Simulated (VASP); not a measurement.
A run of VASP 6.6.1 is set up as follows.

Contents of POSCAR:

```
GaCuSe2
1.0
    3.9307082772      0.0000000000      0.0000000000
    0.0000000000      3.9307082772      0.0000000000
    0.0000000000      0.0000000000      5.6421460618
Cu Se Ga
1 2 1
Direct
    0.0000000000      0.0000000000      0.0000000000
    0.0000000000      0.5000000000      0.2427767847
    0.5000000000      0.0000000000      0.7572232153
    0.5000000000      0.5000000000      0.5000000000
```

The input INCAR.step1:

```
PREC = Accurate
ENCUT = 520
EDIFF = 1E-5
ISMEAR = -1
SIGMA = 0.02
LREAL = False
LASPH = True
NELM = 60
ALGO = Normal
ISIF = 2
LWAVE = True
LCHARG = False
NBANDS = 26
GGA = PE
```

The input INCAR.step2:

```
PREC = Accurate
ENCUT = 520
EDIFF = 1E-6
ISMEAR = -1
SIGMA = 0.02
LREAL = False
LASPH = True
NELM = 60
ALGO = Normal
ISIF = 2
LWAVE = False
LCHARG = False
GGA = PE
LHFCALC = True
HFSCREEN = 0.2079
PRECFOCK = Normal
NBANDS = 26
ISTART = 1
```

The input KPOINTS:

```
regular mesh
0
Gamma
  4 4 2
```

Potentials or basis: VASP PAW PBE potentials, release 64 (Cu, Se, Ga_d).

The run is started by

```sh
$ cat potpaw_PBE.64/Cu/POTCAR potpaw_PBE.64/Se/POTCAR potpaw_PBE.64/Ga_d/POTCAR > POTCAR
$ cp INCAR.step1 INCAR
$ mpirun -np 1 vasp_std > vasp.out
$ cp INCAR.step2 INCAR
$ mpirun -np 1 vasp_std > vasp.out
```

Task: Estimate the pressure.

Result: 0.8 GPa.

Task: Predict the largest force.

Result: 0.282 eV/Å.

Task: Predict the band gap on the k mesh.

Result: 0.97 eV.

Stress tensor (GPa, compression positive):
```
0.99 0.00 0.00
0.00 0.99 0.00
0.00 0.00 0.53
```

Caveat: the k points lie up to 0.56 Å⁻¹ apart; the PAW data sets were made with another functional, which shifts forces and pressure a little. A k mesh can miss the band edges.

Run time: the HSE06 single point behind this (4 atoms in its input) took 33 min of wall time on one MPI rank of Intel Xeon 8481C. The host was shared with other jobs.
